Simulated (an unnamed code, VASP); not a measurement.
One calculation of Si2W, two programs

INCAR

```
SYSTEM = Si2W
PREC = Accurate
ENCUT = 520
EDIFF = 1E-7
ISMEAR = -1
SIGMA = 0.05
LREAL = .FALSE.
LASPH = .TRUE.
NELM = 150
ALGO = Normal
ISIF = 2
LWAVE = .FALSE.
LCHARG = .FALSE.
LMAXMIX = 4
LDAU = .TRUE.
LDAUTYPE = 2
LDAUL = 2 -1
LDAUU = 4 0
LDAUJ = 0 0
LDAUPRINT = 1
GGA = PS
NBANDS = 43
```

Contents of KPOINTS:

```
regular mesh
0
G
  7 7 4
  0 0 0
```

File POSCAR:

```
Si2W
1.0
    4.6168523821      0.0000000000      0.0000000000
   -2.3084261911      3.9983114484      0.0000000000
    0.0000000000      0.0000000000      6.6532220000
W Si
3 6
Direct
    0.5000000000      0.0000000000      0.5000000000
    0.5000000000      0.5000000000      0.8333333333
    0.0000000000      0.5000000000      0.1666666667
    0.3272520000      0.1636260000      0.1666666667
    0.8363740000      0.1636260000      0.8333333333
    0.1636260000      0.3272520000      0.5000000000
    0.6727480000      0.8363740000      0.1666666667
    0.1636260000      0.8363740000      0.8333333333
    0.8363740000      0.6727480000      0.5000000000
```

File input.yaml:

```yaml
crystal:
  lattice:
    - [4.6168523821, 0.0, 0.0]
    - [-2.3084261911, 3.9983114484, 0.0]
    - [0.0, 0.0, 6.653222]
  atoms:
    - { symbol: W, position: [0.5, 0.0, 0.5] }
    - { symbol: W, position: [0.5, 0.5, 0.8333333333] }
    - { symbol: W, position: [0.0, 0.5, 0.1666666667] }
    - { symbol: Si, position: [0.327252, 0.163626, 0.1666666667] }
    - { symbol: Si, position: [0.836374, 0.163626, 0.8333333333] }
    - { symbol: Si, position: [0.163626, 0.327252, 0.5] }
    - { symbol: Si, position: [0.672748, 0.836374, 0.1666666667] }
    - { symbol: Si, position: [0.163626, 0.836374, 0.8333333333] }
    - { symbol: Si, position: [0.836374, 0.672748, 0.5] }
hamiltonian:
  xc: pbesol
  pseudopotentials: { kind: paw }
  hubbard: { sites: [{ species: W, l: d, u_eff: 4.0 }] }
kpoints:
  mp_grid: { grid: [7, 7, 4] }
scf:
  occupations: { method: fermi_dirac, width: 0.05 }
  n_extra_bands: 22
output:
  forces: true
  stress: true
  eigenvalues: true
  dos: { projected: true, de: 0.05, nscf_kmesh: { grid: [11, 11, 6] } }
```

Alike in both runs: functional PBEsol; k mesh 7 × 7 × 4; occupations fermi-dirac, width 0.05 eV; no spin polarisation; Hubbard terms W d U = 4.0 eV.

|  | VASP | unnamed code |
| --- | --- | --- |
| version | VASP 6.6.1 | unnamed code |
| potentials or method | VASP PAW PBE potentials, release 64 (W_sv, Si) | unnamed-code PAW |
| plane-wave cutoff (eV) | 520 | 420 |
| valence electrons in the cell | 66 | 66 |
| task | single point | projected density of states |

The unnamed code gave:

| Item | Value |
| --- | --- |
| gap on the k mesh at the Fermi level (eV) | 0.55 |
| least direct gap on the mesh (eV) | 1.01 |
| pressure (GPa) | -6.4 |
| traceless stress, the component that is largest in VASP (GPa) | -0.30 |
| rms of the force components (eV/Å) | 0.005 |

Q: Estimate VASP's values.

A: gap on the k mesh at the Fermi level (eV): 0.37; least direct gap on the mesh (eV): 0.90; pressure (GPa): -1.7; traceless stress, the component that is largest in VASP (GPa): -0.17; rms of the force components (eV/Å): 0.020.

VASP's potentials were made for PBE, not for PBEsol. The programs project onto different local orbitals, so the same U acts differently, and such runs can settle in different states. Atom by atom the forces differ by 0.025 eV/Å (rms over components).

Spin-orbit coupling is off throughout. Noted on the unnamed code's run: odd divisions of the mesh miss points on the zone boundary, where band edges often lie, so the gap on the mesh can be too wide.

Cost of the runs:

|  | VASP | unnamed code |
| --- | --- | --- |
| wall time | not given | 23 s |
| run on | 1 core | 4 threads |
| processor | AMD EPYC 7R13 (Zen 3) | Arm Neoverse V1 |
| launch command | `mpirun -np 1 vasp_std > vasp.out` | `dft run input.yaml --threads 4 --pin off --max-ram 11264MiB --backend cpu --events-out ev --progress --plain --runs-dir out` |

Each run was timed once on a host shared with other jobs, which can slow it. A run may also have computed things that aren't shown. The unnamed code was a development build. These times show the scale of the cost.
